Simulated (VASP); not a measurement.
AlBAs2: single point with r2SCAN

Crystal: AlBAs2.

```
B Al As
1.0
     1.82851    1.05569    6.12845
    -1.82851    1.05569    6.12845
     0.00000   -2.11139    6.12845
B Al As
1 1 2
Direct
  0.99786 0.99786 0.99786
  0.49929 0.49929 0.49929
  0.36669 0.36669 0.36669
  0.88615 0.88615 0.88615
```

* Program: VASP 6.6.1
* Task: single point
* Functional: r2SCAN
* Potentials or basis: VASP PAW PBE potentials, release 64 (B, Al, As)
* Cutoff: 550 eV
* k mesh: 6 × 6 × 6
* Occupations: gaussian, width 0.01 eV
* Spin: no spin polarisation

```
Pressure               : 3.2 GPa
Largest force          : 0.132 eV/Å
Band gap on the k mesh : 0.98 eV (least direct gap 1.03 eV)
```

Forces in eV/Å, atoms in the order of the input:
```
B    0.000  0.000  0.130
Al   0.000  0.000 -0.132
As   0.000  0.000 -0.011
As   0.000  0.000  0.013
```

Stress tensor (GPa, compression positive):
```
3.09 0.00 0.00
0.00 3.09 0.00
0.00 0.00 3.47
```

Levels at points of the mesh, in eV from the valence-band top:
| k point | band 5 | band 6 | band 7 | band 8 | band 9 | band 10 | band 11 | band 12 |
| --- | --- | --- | --- | --- | --- | --- | --- | --- |
| (0.00, 0.00, 0.00) | -2.05 | -0.75 | 0.00 | 0.00 | 1.03 | 2.79 | 3.17 | 3.17 |
| (0.50, 0.00, 0.00) | -4.74 | -4.05 | -3.60 | -1.94 | 1.63 | 2.79 | 4.30 | 5.58 |
| (0.50, 0.50, 0.00) | -3.89 | -3.83 | -1.95 | -1.39 | 0.98 | 1.03 | 2.68 | 4.27 |
| (0.50, 0.50, 0.50) | -1.95 | -1.95 | -0.33 | -0.33 | 1.26 | 3.52 | 3.69 | 3.69 |

Run time: 8.8 min on 1 thread of Intel Xeon 8481C (shared host), peak memory 0.4 GiB.

Caveat: the cell stands under pressure; the PAW data sets were made with another functional, which shifts forces and pressure a little. A k mesh can miss the band edges.
